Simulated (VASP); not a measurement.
Wanted: the native input for a VASP 6.6.1 run.

```yaml
Task: single point
Functional: PBE
Dispersion: D4
Potentials_or_basis: VASP PAW PBE potentials, release 64 (K_sv, Nb_sv, O)
Cutoff: 600 eV
k_mesh: 4 × 4 × 4
Occupations: gaussian, width 0.1 eV
Spin: no spin polarisation
Dipole_correction: no
Further_INCAR_settings: ALGO = Normal; EDIFF = 1e-06; NBANDS = 28
```

The structure of KNbO3 lies in POSCAR:

```
KNbO3
1.0
    4.0129726800      0.0000000000      0.0000000000
    0.0000000000      4.0129726800      0.0000000000
    0.0000000000      0.0000000000      4.1102918300
K Nb O
1 1 3
Direct
    0.5000000000      0.5000000000      0.4999545100
    0.0000000000      0.0124595914      0.0149157700
    0.5000000000      0.0000000000      0.9741423400
    0.0000000000      0.5000000000      0.9741423400
    0.0000000000      0.0000000000      0.4716460400
```

These files were run (other wordings do the same):

INCAR

```
SYSTEM = KNbO3
PREC = Accurate
ENCUT = 600
EDIFF = 1E-6
ISMEAR = 0
SIGMA = 0.1
LREAL = .FALSE.
LASPH = .TRUE.
NELM = 120
ALGO = Normal
ISIF = 2
LWAVE = .FALSE.
LCHARG = .TRUE.
GGA = PE
IVDW = 13
LELF = .TRUE.
LVHAR = .TRUE.
NBANDS = 28
GGA_COMPAT = .FALSE.
```

KPOINTS

```
regular mesh
0
G
  4 4 4
  0 0 0
```

Potentials or basis: VASP PAW PBE potentials, release 64 (K_sv, Nb_sv, O).

The run is started by

```sh
$ cat potpaw_PBE.64/K_sv/POTCAR potpaw_PBE.64/Nb_sv/POTCAR potpaw_PBE.64/O/POTCAR > POTCAR
$ mpirun -np 1 vasp_std > vasp.out
```

It gave:

The pressure is -2.5 GPa, the largest force is 0.393 eV/Å and the band gap on the k mesh is 1.63 eV (least direct gap 2.48 eV). The dispersion energy per atom is -0.162 eV.

It took 52 s on 1 thread of Intel(R) Xeon(R) Platinum 8259CL CPU @ 2.50GHz (Skylake/Cascade Lake), on a shared host, peak memory 0.22 GiB.
